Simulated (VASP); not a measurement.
# SnO (P4/nmm) in VASP: a series of runs

Aim: see how the results for SnO move with the level of theory and the settings. Levels: PBE+D4, BLYP. Tasks: single point.

Everything below comes from runs of VASP 6.6.1. Logs are shortened: lines on timing, memory, paths and dates and some standing lists are left out, and cuts for length are marked.

## 1. The cell of the first run

Symmetry: P4/nmm, No. 129, tetragonal system. Conventional cell: a = 3.788 Å, b = 3.788 Å, c = 4.854 Å, α = 90.00°, β = 90.00°, γ = 90.00°. Sn (site symmetry 4mm) has 4 O at 2.21 Å within 2.9 Å. Within 2.9 Å of O (site symmetry -4m2) lie 4 Sn at 2.21 Å and 4 O at 2.68 Å.

## 2. Single point, PBE+D4

INCAR

```
  PREC = Accurate
  ENCUT = 520
  EDIFF = 1E-6
  ISMEAR = -1
  SIGMA = 0.05
  LREAL = F
  LASPH = T
  NELM = 60
  ALGO = Normal
  ISIF = 2
  LWAVE = F
  LCHARG = T
  GGA = PE
  IVDW = 13
  LELF = T
  LVHAR = T
  NBANDS = 28
```

KPOINTS

```
Automatic mesh
0
Gamma
  7 7 6
```

POSCAR

```
SnO
1.0
    3.7880991788      0.0000000000      0.0000000000
    0.0000000000      3.7880991788      0.0000000000
    0.0000000000      0.0000000000      4.8541142359
Sn O
2 2
Direct
    0.5000000000      0.0000000000      0.7646261400
    0.0000000000      0.5000000000      0.2353738600
    0.0000000000      0.0000000000      0.0000000000
    0.5000000000      0.5000000000      0.0000000000
```

Potentials or basis: VASP PAW PBE potentials, release 64 (Sn_d, O).

Launch:

```sh
$ cat potpaw_PBE.64/Sn_d/POTCAR potpaw_PBE.64/O/POTCAR > POTCAR
$ mpirun -np 1 vasp_std > vasp.out
```

OUTCAR:

```text
PREC = Accurate
   ENCUT = 520
   EDIFF = 1E-6
   ISMEAR = -1
   LREAL = F
   LASPH = T
   NELM = 60
   ISIF = 2
   GGA = PE
   IVDW = 13

 ion  position               nearest neighbor table
   1  0.500  0.000  0.765-   3 2.21   4 2.21   4 2.21   3 2.21   2 3.52   2 3.52   2 3.52   2 3.52
                             2 3.71   2 3.71   2 3.71   2 3.71
   2  0.000  0.500  0.235-   3 2.21   4 2.21   3 2.21   4 2.21   1 3.52   1 3.52   1 3.52   1 3.52
                             1 3.71   1 3.71   1 3.71   1 3.71
   3  0.000  0.000  0.000-   1 2.21   2 2.21   2 2.21   1 2.21
   4  0.500  0.500  0.000-   1 2.21   2 2.21   1 2.21   2 2.21

  LATTYP: Found a simple tetragonal cell.
 ALAT       =     3.7880991788
 C/A-ratio  =     1.2814116016

  Lattice vectors:

 A1 = (   3.7880991788,   0.0000000000,   0.0000000000)
 A2 = (   0.0000000000,   3.7880991788,   0.0000000000)
 A3 = (   0.0000000000,   0.0000000000,   4.8541142359)

Analysis of symmetry for initial positions (statically):
=====================================================================
 Subroutine PRICEL returns:
 Original cell was already a primitive cell.

 Routine SETGRP: Setting up the symmetry group for a
 simple tetragonal supercell.

 Subroutine GETGRP returns: Found 16 space group operations
 (whereof  8 operations were pure point group operations)
 out of a pool of 16 trial point group operations.

The static configuration has the point symmetry D_2d.
 The point group associated with its full space group is D_4h.

Analysis of symmetry for dynamics (positions and initial velocities):
=====================================================================
 Subroutine PRICEL returns:
 Original cell was already a primitive cell.

 Routine SETGRP: Setting up the symmetry group for a
 simple tetragonal supercell.

 Subroutine GETGRP returns: Found 16 space group operations
 (whereof  8 operations were pure point group operations)
 out of a pool of 16 trial point group operations.

The dynamic configuration has the point symmetry D_2d.
 The point group associated with its full space group is D_4h.

 Subroutine INISYM returns: Found 16 space group operations
 (whereof  8 operations are pure point group operations),
 and found     1 'primitive' translations

----------------------------------------------------------------------------------------

                                     Primitive cell

  volume of cell :      69.6551

  direct lattice vectors                    reciprocal lattice vectors
     3.788099179  0.000000000  0.000000000     0.263984641  0.000000000  0.000000000
     0.000000000  3.788099179  0.000000000     0.000000000  0.263984641  0.000000000
     0.000000000  0.000000000  4.854114236     0.000000000  0.000000000  0.206010809

  length of vectors
     3.788099179  3.788099179  4.854114236     0.263984641  0.263984641  0.206010809

  position of ions in fractional coordinates (direct lattice)
     0.500000000  0.000000000  0.764626140
     0.000000000  0.500000000  0.235373860
     0.000000000  0.000000000  0.000000000
     0.500000000  0.500000000  0.000000000

  ion indices of the primitive-cell ions
   primitive index   ion index
                 1           1
                 2           2
                 3           3
                 4           4

----------------------------------------------------------------------------------------

 KPOINTS: Automatic mesh

Automatic generation of k-mesh.
 Grid dimensions read from file:
 generate k-points for:    7    7    6

 Generating k-lattice:

  Cartesian coordinates                     Fractional coordinates (reciprocal lattice)
     0.037712092  0.000000000  0.000000000     0.142857143  0.000000000  0.000000000
     0.000000000  0.037712092  0.000000000     0.000000000  0.142857143  0.000000000
     0.000000000  0.000000000  0.034335135     0.000000000  0.000000000  0.166666667

  Length of vectors
     0.037712092  0.037712092  0.034335135

  Shift w.r.t. Gamma in fractional coordinates (k-lattice)
     0.000000000  0.000000000  0.000000000

 Subroutine IBZKPT returns following result:
 ===========================================

 Found     40 irreducible k-points:

 Following reciprocal coordinates:
            Coordinates               Weight
  0.000000  0.000000  0.000000      1.000000
  0.142857  0.000000  0.000000      4.000000
  0.285714  0.000000  0.000000      4.000000
  0.428571  0.000000  0.000000      4.000000
  0.142857  0.142857  0.000000      4.000000
  0.285714  0.142857  0.000000      8.000000
[... 16 lines left out ...]
  0.285714  0.000000  0.333333      8.000000
  0.428571  0.000000  0.333333      8.000000
 [... further k-points ...]
   k-points           NKPTS =     40   k-points in BZ     NKDIM =     40   number of bands    NBANDS=     28
   number of dos      NEDOS =    301   number of ions     NIONS =      4
   total plane-waves  NPLWV =  28224
   dimension x,y,z NGX =    28 NGY =   28 NGZ =   36
   dimension x,y,z NGXF=    56 NGYF=   56 NGZF=   72
   ions per type =               2   2
   NGX,Y,Z   is equivalent  to a cutoff of  12.29, 12.29, 12.33 a.u.
   NGXF,Y,Z  is equivalent  to a cutoff of  24.58, 24.58, 24.66 a.u.
 SYSTEM =  unknown system
   PREC   = accura    normal or accurate (medium, high low for compatibility)
   ISTART =      0    job   : 0-new  1-cont  2-samecut
   ICHARG =      2    charge: 1-file 2-atom 10-const
   ISPIN  =      1    spin polarized calculation?
   LNONCOLLINEAR =      F non collinear calculations
   LSORBIT =      F    spin-orbit coupling
   LASPH  =      T    aspherical Exc in radial PAW
   ENCUT  =  520.0 eV  38.22 Ry    6.18 a.u.   7.04  7.04  9.03*2*pi/ulx,y,z
   NELM   =     60;   NELMIN=  2; NELMDL= -5     # of ELM steps
   EDIFF  = 0.1E-05   stopping-criterion for ELM
   LREAL  =      F    real-space projection
   EDIFFG = 0.1E-04   stopping-criterion for IOM
   NSW    =      0    number of steps for IOM
   IBRION =     -1    ionic relax: 0-MD 1-quasi-New 2-CG
   NFREE  =      0    steps in history (QN), initial steepest desc. (CG)
   ISIF   =      2    stress and relaxation
   ISYM   =      2    0-nonsym 1-usesym 2-fastsym
   POTIM  = 0.5000    time-step for ionic-motion
   TEBEG  =    0.0;   TEEND  =   0.0 temperature during run
   PSTRESS=    0.0 pullay stress
   NELECT =      40.0000    total number of electrons
   NUPDOWN=      -1.0000    fix difference up-down
   EMIN   =  10.00;   EMAX   =-10.00  energy-range for DOS
   EFERMI =   0.00;   METHOD = LEGACY
   ISMEAR =    -1;   SIGMA  =   0.05  broadening in eV -4-tet -1-fermi 0-gaus
   EFERMI_NEDOS =   21; number of points for ismear=-14 and -15
   IALGO  =     38    algorithm
   IMIX   =      4    mixing-type and parameters
     AMIX     =   0.40;   BMIX     =  1.00
     AMIX_MAG =   1.60;   BMIX_MAG =  1.00
  volume/ion in A,a.u.               =      17.41       117.51
  Fermi-wavevector in a.u.,A,eV,Ry     =   1.360747  2.571438 25.192975  1.851631
  Thomas-Fermi vector in A             =   2.487382
   LORBIT       =      0    0 simple, 1 ext, 2 COOP (PROOUT), +10 PAW based schemes
   GGA     = PE    functional components
   LHFCALC =     F    Hartree Fock is set to
   AEXX    =    0.0000 exact exchange contribution
   IVDW    =    13    specifies the selected vdW correction
   LEPSILON=     F    determine dielectric tensor
   LRPA    =     F    only Hartree local field effects (RPA)
 non-spin polarized calculation
  energy-cutoff  :      520.00
  volume of cell :       69.66
 maximum number of plane-waves:      1896
   NGX = 15   NGY = 15   NGZ = 19

 number of electron      39.9999999 magnetization

 Free energy of the ion-electron system (eV)
  ---------------------------------------------------
  ext. energy  EPLUGINS =         0.00000000
  ---------------------------------------------------
  free energy    TOTEN  =       -22.64068235 eV

  energy without entropy =      -22.64018312  energy(sigma->0) =      -22.64043273

 E-fermi :   7.4706     XC(G=0): -10.2749

 val. band max:        7.3171840097   @ k =   0.0000   0.0000   0.0000
 cond. band min:       7.6291208476   @ k =   0.4286   0.4286   0.0000
 fundamental gap:      0.3119368379
 Fermi energy:         7.4706078140

 k-point     1 :       0.0000    0.0000    0.0000
  band No.  band energies     occupation
      1     -14.8102      2.00000
      2     -14.3318      2.00000
      3     -14.3318      2.00000
      4     -14.3307      2.00000
      5     -14.2823      2.00000
      6     -14.2750      2.00000
[... 20 lines left out ...]
     27      14.0948      0.00000
     28      14.4902      0.00000

 k-point     2 :       0.1429    0.0000    0.0000
  band No.  band energies     occupation
      1     -14.7992      2.00000
      2     -14.3425      2.00000
      3     -14.3274      2.00000
      4     -14.3270      2.00000
      5     -14.2974      2.00000
      6     -14.2847      2.00000
[... 20 lines left out ...]
     27      14.3364      0.00000
     28      16.0094      0.00000

 k-point     3 :       0.2857    0.0000    0.0000
  band No.  band energies     occupation
      1     -14.7684      2.00000
      2     -14.4904      2.00000
      3     -14.3150      2.00000
      4     -14.3146      2.00000
      5     -14.2925      2.00000
      6     -14.2899      2.00000
[... 20 lines left out ...]
     27      14.7181      0.00000
     28      18.2409      0.00000

 k-point     4 :       0.4286    0.0000    0.0000
  band No.  band energies     occupation
      1     -14.7150      2.00000
      2     -14.6255      2.00000
      3     -14.3026      2.00000
      4     -14.2982      2.00000
      5     -14.2953      2.00000
      6     -14.2877      2.00000
[... 578 lines left out ...]
     27      15.0567      0.00000
     28      16.1853      0.00000

 k-point    23 :       0.2857    0.0000    0.3333
  band No.  band energies     occupation
      1     -14.7663      2.00000
      2     -14.5120      2.00000
      3     -14.3235      2.00000
      4     -14.2985      2.00000
      5     -14.2974      2.00000
      6     -14.2968      2.00000
[... 20 lines left out ...]
     27      15.5401      0.00000
     28      17.6920      0.00000

 k-point    24 :       0.4286    0.0000    0.3333
  band No.  band energies     occupation
      1     -14.7222      2.00000
      2     -14.6412      2.00000
      3     -14.3251      2.00000
      4     -14.3159      2.00000
      5     -14.2899      2.00000
      6     -14.2861      2.00000
[... 20 lines left out ...]
     27      16.1155      0.00000
     28      16.9744      0.00000

 [... further k-points ...]

------------------------ aborting loop because EDIFF is reached ----------------------------------------

  DFT-D4 for vdW energy calculation

  Edisp (eV):   -1.09696

  FORCE on cell =-STRESS in cart. coord.  units (eV):
  Direction    XX          YY          ZZ          XY          YZ          ZX
  --------------------------------------------------------------------------------------
  -------------------------------------------------------------------------------------
  Total       1.78928     1.78928     1.15322     0.00000    -0.00000     0.00000
  in kB      41.15637    41.15637    26.52587     0.00000    -0.00000     0.00000
  external pressure =       36.28 kB  Pullay stress =        0.00 kB

 VOLUME and BASIS-vectors are now :
 -----------------------------------------------------------------------------
  energy-cutoff  :      520.00
  volume of cell :       69.66
      direct lattice vectors                 reciprocal lattice vectors
     3.788099179  0.000000000  0.000000000     0.263984641  0.000000000  0.000000000
     0.000000000  3.788099179  0.000000000     0.000000000  0.263984641  0.000000000
     0.000000000  0.000000000  4.854114236     0.000000000  0.000000000  0.206010809

 POSITION                                       TOTAL-FORCE (eV/Angst)
 -----------------------------------------------------------------------------------
      1.89405      0.00000      3.71158         0.000000      0.000000     -0.771846
      0.00000      1.89405      1.14253         0.000000      0.000000      0.771846
      0.00000      0.00000      0.00000         0.000000      0.000000      0.000000
      1.89405      1.89405      0.00000        -0.000000      0.000000      0.000000
 -----------------------------------------------------------------------------------
    total drift:                                0.000000      0.000000      0.000000

  FREE ENERGIE OF THE ION-ELECTRON SYSTEM (eV)
  ---------------------------------------------------
  free  energy   TOTEN  =       -23.7376448394 eV

  energy  without entropy=      -23.7371456116  energy(sigma->0) =      -23.73739523
```

Run time: 98 s. Hardware: 1 thread of Intel Xeon 8259CL, shared host; peak memory 0.21 GiB.

What came out:

* Free energy: -23.7376 eV
* Pressure: 3.6 GPa
* Largest force: 0.772 eV/Å
* Band gap on the k mesh: 0.31 eV (least direct gap 2.04 eV)
* Dispersion energy per atom: -0.274 eV

Forces in eV/Å, atoms in the order of the input:
```
Sn   0.000  0.000 -0.772
Sn   0.000  0.000  0.772
O    0.000  0.000  0.000
O    0.000  0.000  0.000
```

Levels at points of the mesh, in eV from the valence-band top:
| k point | band 17 | band 18 | band 19 | band 20 | band 21 | band 22 | band 23 | band 24 |
| --- | --- | --- | --- | --- | --- | --- | --- | --- |
| (0.00, 0.00, 0.00) | -3.62 | -3.33 | -3.33 | 0.00 | 2.07 | 4.24 | 4.74 | 4.74 |
| (0.00, 0.00, 0.50) | -3.34 | -3.34 | -3.15 | -2.33 | 1.65 | 2.99 | 2.99 | 3.70 |

Caveat: the cell stands under pressure; semilocal functionals underestimate gaps, and a narrow one can read as zero; spin-orbit coupling is left out, which moves the levels of the heavy elements. A k mesh can miss the band edges.

## 3. Single point, PBE+D4

This run uses another cell than the first one, of 17.77 Å³/atom.

INCAR

```
SYSTEM = SnO
PREC = Accurate
ENCUT = 520
EDIFF = 1E-7
ISMEAR = -1
SIGMA = 0.05
LREAL = .FALSE.
LASPH = .TRUE.
NELM = 80
ALGO = Normal
ISIF = 2
LWAVE = .FALSE.
LCHARG = .FALSE.
GGA = PE
IVDW = 13
NBANDS = 28
```

KPOINTS

```
Automatic mesh
0
G
  7 7 6
  0 0 0
```

POSCAR

```
SnO
1.0
    3.8136952200      0.0000000000      0.0000000000
    0.0000000000      3.8136952200      0.0000000000
    0.0000000000      0.0000000000      4.8869133000
Sn O
2 2
Direct
    0.5000000000      0.0000000000      0.7646261400
    0.0000000000      0.5000000000      0.2353738600
    0.0000000000      0.0000000000      0.0000000000
    0.5000000000      0.5000000000      0.0000000000
```

Potentials or basis: VASP PAW PBE potentials, release 64 (Sn_d, O).

Launch:

```sh
$ cat potpaw_PBE.64/Sn_d/POTCAR potpaw_PBE.64/O/POTCAR > POTCAR
$ mpirun -np 1 vasp_std > vasp.out
```

Run time: 1.8 min. Hardware: 1 thread of Intel Xeon 8259CL, shared host; peak memory 0.21 GiB.

The run converged. Its results:

- Free energy: -23.7620 eV
- Pressure: 1.6 GPa
- Largest force: 0.476 eV/Å
- Band gap on the k mesh: 0.38 eV (least direct gap 2.05 eV)
- Dispersion energy per atom: -0.269 eV

Forces in eV/Å, atoms in the order of the input:
```
Sn   0.000  0.000 -0.476
Sn   0.000  0.000  0.476
O    0.000  0.000  0.000
O    0.000  0.000  0.000
```

Stress tensor (GPa, compression positive):
```
1.91 0.00 0.00
0.00 1.91 0.00
0.00 0.00 0.98
```

Levels at points of the mesh, in eV from the valence-band top:
| k point | band 16 | band 17 | band 18 | band 19 | band 20 | band 21 | band 22 | band 23 | band 24 | band 25 |
| --- | --- | --- | --- | --- | --- | --- | --- | --- | --- | --- |
| (0.00, 0.00, 0.00) | -6.25 | -3.47 | -3.18 | -3.18 | 0.00 | 2.05 | 4.27 | 4.74 | 4.74 | 5.67 |
| (0.00, 0.00, 0.50) | -3.53 | -3.20 | -3.19 | -3.19 | -2.21 | 1.68 | 3.04 | 3.04 | 3.70 | 7.84 |

Caveat: semilocal functionals underestimate gaps, and a narrow one can read as zero; spin-orbit coupling is left out, which moves the levels of the heavy elements.

## 4. Single point, BLYP

This run uses another cell than the first one, of 17.77 Å³/atom.

INCAR

```
SYSTEM = SnO
PREC = Accurate
ENCUT = 520
EDIFF = 1E-6
ISMEAR = -1
SIGMA = 0.05
LREAL = .FALSE.
LASPH = .TRUE.
NELM = 60
ALGO = Normal
ISIF = 2
LWAVE = .FALSE.
LCHARG = .FALSE.
GGA = B5
ALDAX = 1.0
AGGAX = 1.0
AGGAC = 1.0
ALDAC = 0.0
NBANDS = 28
```

KPOINTS

```
regular mesh
0
G
  7 7 6
  0 0 0
```

POSCAR is that of step 3.

Launch:

```sh
$ cat potpaw_PBE.64/Sn_d/POTCAR potpaw_PBE.64/O/POTCAR > POTCAR
$ mpirun -np 1 vasp_std > vasp.out
```

It took 1.9 min on 1 thread of Intel Xeon 8259CL, shared host; peak memory 0.21 GiB.

It converged, with:

| Property | Result |
| --- | --- |
| Free energy | -20.9315 eV |
| Pressure | 8.4 GPa |
| Largest force | 0.649 eV/Å |
| Band gap on the k mesh | 0.58 eV (least direct gap 2.20 eV) |

Forces in eV/Å, atoms in the order of the input:
```
Sn   0.000  0.000 -0.649
Sn   0.000  0.000  0.649
O    0.000  0.000  0.000
O    0.000  0.000  0.000
```

Stress tensor (GPa, compression positive):
```
8.96 0.00 0.00
0.00 8.96 0.00
0.00 0.00 7.31
```

Levels at points of the mesh, in eV from the valence-band top:
```csv
k point,band 17,band 18,band 19,band 20,band 21,band 22,band 23,band 24
"(0.00, 0.00, 0.00)",-3.39,-3.11,-3.11,0.00,2.20,4.38,4.79,4.79
"(0.00, 0.00, 0.50)",-3.19,-3.13,-3.13,-2.13,1.83,3.11,3.11,3.82
```

Caveat: the cell stands under pressure; semilocal functionals underestimate gaps, and a narrow one can read as zero; the PAW data sets were made with another functional, which shifts forces and pressure a little; spin-orbit coupling is left out, which moves the levels of the heavy elements.

## 5. The runs side by side

```tsv
level	cell	gap on the mesh (eV)	pressure (GPa)	largest force (eV/Å)
PBE+D4	a = 3.788, b = 3.788, c = 4.854 Å, 4 atoms	0.31	3.6	0.77
PBE+D4	a = 3.814, b = 3.814, c = 4.887 Å, 4 atoms	0.38	1.6	0.48
BLYP	a = 3.814, b = 3.814, c = 4.887 Å, 4 atoms	0.58	8.4	0.65
```

Alike in all rows: task single point; potentials or basis VASP PAW PBE potentials, release 64 (Sn_d, O); no spin polarisation; k mesh 7 × 7 × 6; cutoff (eV) 520; smearing fermi-dirac 0.05 eV.

Caveats: semilocal functionals underestimate gaps, and a narrow one can read as zero; spin-orbit coupling is left out, which moves the levels of the heavy elements; the cell stands under pressure (at least some runs); the PAW data sets were made with another functional, which shifts forces and pressure a little (at least some runs).

Total energies depend on the potentials used, so only differences within one code and one set of settings carry meaning.
